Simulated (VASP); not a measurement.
# Cr in VASP: further runs

Cr is run at these levels: revPBE; tasks: single point.

Everything below comes from runs of VASP 6.6.1. Logs are shortened: lines on timing, memory, paths and dates and some standing lists are left out, and cuts for length are marked.

## 1. The cell of the first run

The typed cell holds 2 atoms: a = 2.775 Å, b = 2.775 Å, c = 4.271 Å, α = 97.18°, β = 97.18°, γ = 127.97°.

## 2. Single point, revPBE, collinear spin, ferromagnetic start (12.43 Å³/atom)

INCAR

```
SYSTEM = Cr
  PREC = Accurate
  ENCUT = 520
  EDIFF = 1E-6
  ISMEAR = -1
  SIGMA = 0.05
  LREAL = .False.
  LASPH = .True.
  NELM = 150
  ALGO = Normal
  ISIF = 2
  LWAVE = .False.
  LCHARG = .False.
  ISPIN = 2
  MAGMOM = 1.5 1.5
  LORBIT = 11
  LMAXMIX = 4
  GGA = RE
  NBANDS = 23
```

KPOINTS

```
Automatic mesh
0
Gamma
  17 17 9
  0 0 0
```

POSCAR

```
Cr
1.0
   -1.7634346519      1.7633174163      1.2171110062
    1.7633174163     -1.7634346519      1.2171110062
    2.8949048326      2.8949048326     -1.2173257234
Cr
2
Direct
    0.9999685044      0.0000314956      0.0000000000
    0.7500314956      0.2499685044      0.5000000000
```

Potentials or basis: VASP PAW PBE potentials, release 64 (Cr_pv).

Run with:

```
$ cat potpaw_PBE.64/Cr_pv/POTCAR > POTCAR
$ mpirun -np 1 vasp_std > vasp.out
```

OUTCAR:

```text
SYSTEM = Cr
   PREC = Accurate
   ENCUT = 520
   EDIFF = 1E-6
   ISMEAR = -1
   LREAL = .False.
   LASPH = .True.
   NELM = 150
   ISIF = 2
   ISPIN = 2
   LORBIT = 11
   GGA = RE

 ion  position               nearest neighbor table
   1  1.000  0.000  0.000-   2 2.47   2 2.47   2 2.47   2 2.47   2 3.01   2 3.01   2 3.01   2 3.01

   2  0.750  0.250  0.500-   1 2.47   1 2.47   1 2.47   1 2.47   1 3.01   1 3.01   1 3.01   1 3.01

  Warning from LATTYP: Got some problem with cell dimensions!
  Tried to take original basis but could not verify dimensions!
  LATTYP: Found a base centered monoclinic cell.
 ALAT       =     2.4342220180
 B/A-ratio  =     2.0489423598
 C/A-ratio  =     1.7545159250
 COS(beta)  =    -0.2848633263

  Lattice vectors:

 A1 = (   1.7634346519,  -1.7633174163,  -1.2171110062)
 A2 = (  -1.7633174163,   1.7634346519,  -1.2171110062)
 A3 = (   2.8947875970,   2.8947875970,   1.2168962890)

Analysis of symmetry for initial positions (statically):
=====================================================================
 Subroutine PRICEL returns:
 Original cell was already a primitive cell.

 Routine SETGRP: Setting up the symmetry group for a
 base centered monoclinic supercell.

 Subroutine GETGRP returns: Found  4 space group operations
 (whereof  2 operations were pure point group operations)
 out of a pool of  4 trial point group operations.

The static configuration has the point symmetry C_2 .
 The point group associated with its full space group is C_2h.

Analysis of symmetry for dynamics (positions and initial velocities):
=====================================================================
 Subroutine PRICEL returns:
 Original cell was already a primitive cell.

 Routine SETGRP: Setting up the symmetry group for a
 base centered monoclinic supercell.

 Subroutine GETGRP returns: Found  4 space group operations
 (whereof  2 operations were pure point group operations)
 out of a pool of  4 trial point group operations.

The dynamic configuration has the point symmetry C_2 .
 The point group associated with its full space group is C_2h.

Analysis of structural, dynamic, and magnetic symmetry:
=====================================================================
 Subroutine PRICEL returns:
 Original cell was already a primitive cell.

 Routine SETGRP: Setting up the symmetry group for a
 base centered monoclinic supercell.

 Subroutine GETGRP returns: Found  4 space group operations
 (whereof  2 operations were pure point group operations)
 out of a pool of  4 trial point group operations.

The overall configuration has the point symmetry C_2 .
 The point group associated with its full space group is C_2h.

 Subroutine INISYM returns: Found  4 space group operations
 (whereof  2 operations are pure point group operations),
 and found     1 'primitive' translations

----------------------------------------------------------------------------------------

                                     Primitive cell

  volume of cell :      24.8520

  direct lattice vectors                    reciprocal lattice vectors
    -1.763434652  1.763317416  1.217111006    -0.055397895  0.228149113  0.410817192
     1.763317416 -1.763434652  1.217111006     0.228149113 -0.055397895  0.410817192
     2.894904833  2.894904833 -1.217325723     0.172720747  0.172720747  0.000016637

  length of vectors
     2.774950321  2.774950321  4.271162593     0.473171967  0.473171967  0.244264024

  position of ions in fractional coordinates (direct lattice)
     0.999968504  0.000031496  1.000000000
     0.750031496  0.249968504  0.500000000

  ion indices of the primitive-cell ions
   primitive index   ion index
                 1           1
                 2           2

----------------------------------------------------------------------------------------

 KPOINTS: Automatic mesh

Automatic generation of k-mesh.
 Grid dimensions read from file:
 generate k-points for:   17   17    9

 Generating k-lattice:

  Cartesian coordinates                     Fractional coordinates (reciprocal lattice)
    -0.003258700  0.013420536  0.024165717     0.058823529  0.000000000 -0.000000000
     0.013420536 -0.003258700  0.024165717     0.000000000  0.058823529 -0.000000000
     0.019191194  0.019191194  0.000001849     0.000000000  0.000000000  0.111111111

  Length of vectors
     0.027833645  0.027833645  0.027140447

  Shift w.r.t. Gamma in fractional coordinates (k-lattice)
     0.000000000  0.000000000  0.000000000

 Subroutine IBZKPT returns following result:
 ===========================================

 Found    693 irreducible k-points:

 Following reciprocal coordinates:
            Coordinates               Weight
  0.000000  0.000000  0.000000      1.000000
  0.058824  0.000000 -0.000000      4.000000
  0.117647  0.000000  0.000000      4.000000
  0.176471  0.000000  0.000000      4.000000
  0.235294  0.000000  0.000000      4.000000
  0.294118  0.000000  0.000000      4.000000
[... 16 lines left out ...]
 -0.176471  0.058824  0.000000      4.000000
 -0.117647  0.058824  0.000000      4.000000
 [... further k-points ...]
   k-points           NKPTS =    693   k-points in BZ     NKDIM =    693   number of bands    NBANDS=     23
   number of dos      NEDOS =    301   number of ions     NIONS =      2
   total plane-waves  NPLWV =  18432
   dimension x,y,z NGX =    24 NGY =   24 NGZ =   32
   dimension x,y,z NGXF=    48 NGYF=   48 NGZF=   64
   ions per type =               2
   NGX,Y,Z   is equivalent  to a cutoff of  14.38, 14.38, 12.46 a.u.
   NGXF,Y,Z  is equivalent  to a cutoff of  28.76, 28.76, 24.91 a.u.
 SYSTEM =  Cr
   PREC   = accura    normal or accurate (medium, high low for compatibility)
   ISTART =      0    job   : 0-new  1-cont  2-samecut
   ICHARG =      2    charge: 1-file 2-atom 10-const
   ISPIN  =      2    spin polarized calculation?
   LNONCOLLINEAR =      F non collinear calculations
   LSORBIT =      F    spin-orbit coupling
   LASPH  =      T    aspherical Exc in radial PAW
   ENCUT  =  520.0 eV  38.22 Ry    6.18 a.u.   5.16  5.16  7.94*2*pi/ulx,y,z
   NELM   =    150;   NELMIN=  2; NELMDL= -5     # of ELM steps
   EDIFF  = 0.1E-05   stopping-criterion for ELM
   LREAL  =      F    real-space projection
   EDIFFG = 0.1E-04   stopping-criterion for IOM
   NSW    =      0    number of steps for IOM
   IBRION =     -1    ionic relax: 0-MD 1-quasi-New 2-CG
   NFREE  =      0    steps in history (QN), initial steepest desc. (CG)
   ISIF   =      2    stress and relaxation
   ISYM   =      2    0-nonsym 1-usesym 2-fastsym
   POTIM  = 0.5000    time-step for ionic-motion
   TEBEG  =    0.0;   TEEND  =   0.0 temperature during run
   PSTRESS=    0.0 pullay stress
   NELECT =      24.0000    total number of electrons
   NUPDOWN=      -1.0000    fix difference up-down
   EMIN   =  10.00;   EMAX   =-10.00  energy-range for DOS
   EFERMI =   0.00;   METHOD = LEGACY
   ISMEAR =    -1;   SIGMA  =   0.05  broadening in eV -4-tet -1-fermi 0-gaus
   EFERMI_NEDOS =   21; number of points for ismear=-14 and -15
   IALGO  =     38    algorithm
   IMIX   =      4    mixing-type and parameters
     AMIX     =   0.40;   BMIX     =  1.00
     AMIX_MAG =   1.60;   BMIX_MAG =  1.00
  volume/ion in A,a.u.               =      12.43        83.85
  Fermi-wavevector in a.u.,A,eV,Ry     =   1.618173  3.057904 35.626651  2.618485
  Thomas-Fermi vector in A             =   2.712479
   LORBIT       =     11    0 simple, 1 ext, 2 COOP (PROOUT), +10 PAW based schemes
   GGA     = RE    functional components
   LHFCALC =     F    Hartree Fock is set to
   AEXX    =    0.0000 exact exchange contribution
   IVDW    =     0    specifies the selected vdW correction
   LEPSILON=     F    determine dielectric tensor
   LRPA    =     F    only Hartree local field effects (RPA)
 spin polarized calculation
  energy-cutoff  :      520.00
  volume of cell :       24.85
 maximum number of plane-waves:       682
 NGX is ok and might be reduce to    24

 number of electron      23.9999990 magnetization       0.0008700

 number of electron      23.9999990 magnetization      -0.0000073

 Free energy of the ion-electron system (eV)
  ---------------------------------------------------
  ext. energy  EPLUGINS =         0.00000000
  ---------------------------------------------------
  free energy    TOTEN  =       -17.79879337 eV

  energy without entropy =      -17.78453730  energy(sigma->0) =      -17.79166533

 E-fermi :   9.8864     XC(G=0): -13.1499

 val. band max:        9.8828692863   @ k =   0.1765   0.0000   0.1111
 cond. band min:       9.8871836682   @ k =  -0.1176  -0.1765   0.4444
 fundamental gap:      0.0043143819
 Fermi energy:         9.8864146550

 spin component 1

 k-point     1 :       0.0000    0.0000    0.0000
  band No.  band energies     occupation
      1     -33.5118      1.00000
      2     -33.0479      1.00000
      3     -32.8295      1.00000
      4     -32.7429      1.00000
      5     -32.7386      1.00000
      6     -32.6687      1.00000
[... 15 lines left out ...]
     22      25.7149      0.00000
     23      30.7083      0.00000
[... 575 lines left out ...]
      1     -33.4873      1.00000
      2     -33.0673      1.00000
      3     -32.8613      1.00000
      4     -32.7759      1.00000
      5     -32.7646      1.00000
      6     -32.6752      1.00000
[... 15 lines left out ...]
     22      24.8277      0.00000
     23      30.1327      0.00000

 [... further k-points ...]

 spin component 2

 k-point     1 :       0.0000    0.0000    0.0000
  band No.  band energies     occupation
      1     -33.5118      1.00000
      2     -33.0479      1.00000
      3     -32.8295      1.00000
      4     -32.7429      1.00000
      5     -32.7386      1.00000
      6     -32.6687      1.00000
[... 15 lines left out ...]
     22      25.7149      0.00000
     23      30.7082      0.00000
[... 575 lines left out ...]
      1     -33.4873      1.00000
      2     -33.0673      1.00000
      3     -32.8613      1.00000
      4     -32.7759      1.00000
      5     -32.7646      1.00000
      6     -32.6752      1.00000
[... 15 lines left out ...]
     22      24.8277      0.00000
     23      30.1326      0.00000

 [... further k-points ...]

------------------------ aborting loop because EDIFF is reached ----------------------------------------

  FORCE on cell =-STRESS in cart. coord.  units (eV):
  Direction    XX          YY          ZZ          XY          YZ          ZX
  --------------------------------------------------------------------------------------
  -------------------------------------------------------------------------------------
  Total       -1.3784469     -1.3784469     -1.3503456     -0.0591930      0.0013336      0.0013336
  in kB      -88.8668954    -88.8668954    -87.0552407     -3.8161030      0.0859756      0.0859751
  external PRESSURE =     -88.2630105 kB  Pullay stress =       0.0000000 kB

 VOLUME and BASIS-vectors are now :
 -----------------------------------------------------------------------------
  energy-cutoff  :      520.00
  volume of cell :       24.85
      direct lattice vectors                 reciprocal lattice vectors
    -1.763434652  1.763317416  1.217111006    -0.055397895  0.228149113  0.410817192
     1.763317416 -1.763434652  1.217111006     0.228149113 -0.055397895  0.410817192
     2.894904833  2.894904833 -1.217325723     0.172720747  0.172720747  0.000016637

 POSITION                                       TOTAL-FORCE (eV/Angst)
 -----------------------------------------------------------------------------------
     -1.76332      1.76321      1.21711        -0.000449      0.000449      0.000000
      0.56559      2.32919      0.60845         0.000449     -0.000449     -0.000000
 -----------------------------------------------------------------------------------
    total drift:                               -0.000000      0.000000     -0.000000

  FREE ENERGIE OF THE ION-ELECTRON SYSTEM (eV)
  ---------------------------------------------------
  free  energy   TOTEN  =       -17.7987933710 eV

  energy  without entropy=      -17.7845372974  energy(sigma->0) =      -17.79166533

 total charge

# of ion       s       p       d       tot
------------------------------------------
    1        0.431   6.356   4.161  10.948
    2        0.431   6.356   4.161  10.948
--------------------------------------------------
tot          0.862  12.712   8.322  21.896

 magnetization (x)

# of ion       s       p       d       tot
------------------------------------------
    1        0.000  -0.000   0.000   0.000
    2        0.000  -0.000   0.000   0.000
--------------------------------------------------
tot          0.000  -0.000   0.000   0.000
```

It took 17 min on 1 thread of Oxide Virtual Turin-like, shared host; peak memory 0.55 GiB.

Results:

```
Free energy                                           : -17.7988 eV
Pressure                                              : -8.8 GPa
Band gap on the k mesh                                : zero (filled and empty bands overlap)
Net moment                                            : 0.00 μB per cell
Valence electrons inside the program's atomic spheres : Cr 10.95
```

Stress tensor (GPa, compression positive):
```
-8.89 -0.38  0.01
-0.38 -8.89  0.01
 0.01  0.01 -8.71
```

Caveat: the cell stands under tension; an empty level that is flat over the whole mesh can mark a ghost state of the potentials, or a narrow d or f band; the moments typed at the start vanished in this run; the PAW data sets were made with another functional, which shifts forces and pressure a little.

(Continued in part 2 of 2.)
